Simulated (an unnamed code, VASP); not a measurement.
# Two plane-wave programs on SiC

POSCAR

```
SiC
1.0
    3.0756941497      0.0000000000      0.0000000000
   -1.5378470748      2.6636292679      0.0000000000
    0.0000000000      0.0000000000     10.0706464800
Si C
4 4
Direct
    0.6666666667      0.3333333333      0.9378419800
    0.3333333333      0.6666666667      0.4378419800
    0.0000000000      0.0000000000      0.6878943800
    0.0000000000      0.0000000000      0.1878943800
    0.6666666667      0.3333333333      0.7498025900
    0.3333333333      0.6666666667      0.2498025900
    0.0000000000      0.0000000000      0.5004600500
    0.0000000000      0.0000000000      0.0004600500
```

INCAR.step1

```
ALGO = Normal
EDIFF = 1E-4
ENCUT = 520
GGA = PE
ISMEAR = 0
LASPH = T
LCHARG = F
LREAL = F
LWAVE = T
NBANDS = 26
NELM = 100
PREC = Accurate
SIGMA = 0.05
```

File INCAR.step2:

```
ALGO = Normal
EDIFF = 1E-6
ENCUT = 520
ISIF = 2
ISMEAR = 0
ISTART = 1
LASPH = T
LCHARG = F
LMIXTAU = T
LREAL = F
LWAVE = F
METAGGA = R2SCAN
NBANDS = 26
NELM = 100
PREC = Accurate
SIGMA = 0.05
```

File KPOINTS:

```
k-points
0
Gamma
  12 12 4
```

Input for the unnamed code:

```yaml
crystal:
  lattice:
    - [3.0756941497, 0.0, 0.0]
    - [-1.5378470748, 2.6636292679, 0.0]
    - [0.0, 0.0, 10.07064648]
  atoms:
    - { symbol: Si, position: [0.6666666667, 0.3333333333, 0.93784198] }
    - { symbol: Si, position: [0.3333333333, 0.6666666667, 0.43784198] }
    - { symbol: Si, position: [0.0, 0.0, 0.68789438] }
    - { symbol: Si, position: [0.0, 0.0, 0.18789438] }
    - { symbol: C, position: [0.6666666667, 0.3333333333, 0.74980259] }
    - { symbol: C, position: [0.3333333333, 0.6666666667, 0.24980259] }
    - { symbol: C, position: [0.0, 0.0, 0.50046005] }
    - { symbol: C, position: [0.0, 0.0, 0.00046005] }
basis:
  ecutwfc: 500
kpoints:
  mp_grid: { grid: [12, 12, 4] }
hamiltonian:
  xc: r2scan
scf:
  occupations: { method: gaussian, width: 0.05 }
output:
  forces: true
  stress: true
  eigenvalues: true
```

Alike in both runs: task single point; functional r2SCAN; k mesh 12 × 12 × 4; occupations gaussian, width 0.05 eV; no spin polarisation.

```csv
,VASP,unnamed code
version,VASP 6.6.1,unnamed code
potentials or method,"VASP PAW PBE potentials, release 64 (Si, C)","scalar-relativistic, plane waves, PAW"
plane-wave cutoff (eV),520,500
valence electrons in the cell,32,32
```

|  | VASP | unnamed code | unnamed code less VASP |
| --- | --- | --- | --- |
| gap on the k mesh at the Fermi level (eV) | 2.61 | 2.60 | -0.011 |
| least direct gap on the mesh (eV) | 3.79 | 3.78 | -0.013 |
| pressure (GPa) | 0.2 | 0.4 | +0.19 |

VASP's potentials were made for PBE, not for r2SCAN.

Time and hardware:

- unnamed code: 3.6 s of wall time on 2 threads of an AMD EPYC 9R45 (Zen 5), started by `dft run input.yaml --threads 2 --pin off --max-ram 5120MiB --backend cpu --events-out ev --progress --plain --runs-dir out`.

Each run was timed once on a host shared with other jobs, which can slow it. A time includes anything else that the run computed. The unnamed code was a development build.
